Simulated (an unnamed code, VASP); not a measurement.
## One calculation of CoO, two programs

```
Co O
1.0
     3.26828    0.00000    0.00000
    -1.63414    2.83042    0.00000
     0.00000    0.00000    7.48748
Co O
3 3
Direct
  0.71980 0.00000 0.66667
  0.00000 0.71980 0.33333
  0.28020 0.28020 0.00000
  0.48890 0.00000 0.16667
  0.00000 0.48890 0.83333
  0.51110 0.51110 0.50000
```

Alike in both runs: task relaxation of cell and atoms; functional PBE; k mesh 6 × 6 × 2; occupations gaussian, width 0.1 eV; collinear spin.

```csv
,VASP,unnamed code
version,VASP 6.6.1,unnamed code
potentials or method,"VASP PAW PBE potentials, release 64 (Co, O)","scalar-relativistic, plane waves, PAW"
plane-wave cutoff (eV),600,420
valence electrons in the cell,45,69
```

The unnamed code gave:

* gap on the k mesh at the Fermi level, each at its own relaxed structure (eV): none
* net moment per atom (μB): 1.42
* size of the moment on the site where the two differ most (μB): 2.43
* relaxed volume (Å³/atom): 9.49
* relaxed length of the cell vector where the two differ most in proportion (Å): 7.762

**Question.** Estimate VASP's values.

**Answer.** gap on the k mesh at the Fermi level, each at its own relaxed structure (eV): none; net moment per atom (μB): 1.40; size of the moment on the site where the two differ most (μB): 2.48; relaxed volume (Å³/atom): 9.47; relaxed length of the cell vector where the two differ most in proportion (Å): 7.627.

Site moments also hang on the region over which each program counts them. A gap of «none» marks a metal or a gap that the smearing closes. VASP's potentials hold 45 valence electrons a cell and the unnamed code's 69, so a difference there can come from the potentials and not from the codes.

The k mesh is coarse, so the values compare programs but aren't converged. Noted on VASP's run: the volume moved by over 15 %.

Time and hardware:

|  | VASP | unnamed code |
| --- | --- | --- |
| wall time | not given | 129 s |
| run on | 1 core | 1 thread |
| processor | Intel Xeon 6975P-C (Granite Rapids) | Arm Neoverse V2 |
| launch command | `mpirun -np 1 vasp_std > vasp.out` | `dft run input.yaml --threads 1 --pin off --max-ram 2560MiB --backend cpu --events-out ev --progress --plain --runs-dir out` |

Each run was timed once on a shared host, so it is rough. The unnamed code's time covers its whole relaxation, of 11 steps. The unnamed code was a development build. These times show the scale of the cost.
